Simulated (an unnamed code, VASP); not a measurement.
## Sc: VASP beside the unnamed code

POSCAR

```
Sc
1.0
    0.0000000000      2.3840250000      2.1569750000
    2.3840250000      0.0000000000      2.1569750000
    2.3840250000      2.3840250000      0.0000000000
Sc
1
Direct
    0.0000000000      0.0000000000      0.0000000000
```

INCAR.step1

```
SYSTEM = Sc
ALGO = Normal ; EDIFF = 1E-4
ENCUT = 520 ; GGA = PE
ISMEAR = 0 ; LASPH = .True.
LCHARG = .False. ; LREAL = .False.
LWAVE = .True. ; NBANDS = 12
NELM = 100 ; PREC = Accurate
SIGMA = 0.15
```

INCAR.step2

```
SYSTEM = Sc
ALGO = Normal ; EDIFF = 1E-7
ENCUT = 520 ; ISIF = 2
ISMEAR = 0 ; ISTART = 1
LASPH = .True. ; LCHARG = .False.
LMIXTAU = .True. ; LREAL = .False.
LWAVE = .False. ; METAGGA = R2SCAN
NBANDS = 12 ; NELM = 100
PREC = Accurate ; SIGMA = 0.15
```

Contents of KPOINTS:

```
k-points
0
Gamma
  18 18 18
  0 0 0
```

Input for the unnamed code:

```yaml
crystal:
  lattice:
    - [0.0, 2.384025, 2.156975]
    - [2.384025, 0.0, 2.156975]
    - [2.384025, 2.384025, 0.0]
  atoms:
    - { symbol: Sc, position: [0.0, 0.0, 0.0] }
basis:
  ecutwfc: 500
kpoints:
  mp_grid: { grid: [18, 18, 18] }
hamiltonian:
  xc: r2scan
scf:
  occupations: { method: gaussian, width: 0.15 }
output:
  forces: true
  stress: true
  eigenvalues: true
```

Change from the starting cell: strain +0.050 along x and y, -0.050 along z, atoms carried along.

Alike in both runs: task single point; functional r2SCAN; k mesh 18 × 18 × 18; occupations gaussian, width 0.15 eV; no spin polarisation.

|  | VASP | unnamed code |
| --- | --- | --- |
| version | VASP 6.6.1 | unnamed code |
| potentials or method | VASP PAW PBE potentials, release 64 (Sc_sv) | scalar-relativistic, plane waves, PAW |
| plane-wave cutoff (eV) | 520 | 500 |
| valence electrons in the cell | 11 | 11 |

```csv
,VASP,unnamed code,unnamed code less VASP
gap on the k mesh at the Fermi level (eV),none,none,-
pressure (GPa),1.4,1.2,-0.20
"traceless stress, the component that is largest in VASP (GPa)",0.69,0.69,-0.003
```

VASP's potentials were made for PBE, not for r2SCAN. A gap of «none» marks a metal or a gap that the smearing closes. The functional is the same, so the differences come from potentials, cutoffs and numerics.

Time and hardware:

- unnamed code: 9.9 s of wall time on 1 thread of an Arm Neoverse V2, started by `dft run input.yaml --threads 1 --pin off --max-ram 2560MiB --backend cpu --events-out ev --progress --plain --runs-dir out`.

Each time is that of a single run on a host shared with other jobs, which can slow it. A run may also have computed things that aren't shown. The unnamed code was a development build.
